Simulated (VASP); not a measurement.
AgI, 4 atoms in the cell. It takes space group Cmc2_1 (No. 36, orthorhombic). Conventional cell: a = 4.628 Å, b = 8.056 Å, c = 7.599 Å, α = 90.00°, β = 90.00°, γ = 90.00°. Within 3.7 Å of Ag (site symmetry m) lie 4 I at 2.84 to 2.85 Å. Within 3.7 Å of I (site symmetry m) lie 4 Ag at 2.84 to 2.85 Å.  This cell differs from its parent crystal: uniaxial x strain -0.5%.

| Quantity | Value |
| --- | --- |
| Program | VASP 6.6.1 |
| Task | single point |
| Functional | PBE |
| Potentials or basis | VASP PAW PBE potentials, release 64 (Ag, I) |
| Cutoff | 500 eV |
| k mesh | 6 × 6 × 4 |
| Occupations | fermi-dirac, width 0.02 eV |
| Spin | no spin polarisation |
| Dipole correction | no |
| Further INCAR settings | ALGO = Normal; EDIFF = 1e-06; NBANDS = 26 |

Potentials or basis: VASP PAW PBE potentials, release 64 (Ag, I).

The run is started by

```bash
$ cat potpaw_PBE.64/Ag/POTCAR potpaw_PBE.64/I/POTCAR > POTCAR
$ mpirun -np 1 vasp_std > vasp.out
```

Hardware: 1 thread of Intel(R) Xeon(R) 6975P-C (Granite Rapids) (shared host).

Task: Estimate the wall time of this run.

Result: Run time: 66 s on 1 thread of Intel(R) Xeon(R) 6975P-C (Granite Rapids), with other jobs on the host, peak memory 0.32 GiB. Counts: scf iterations 14, k points 39.
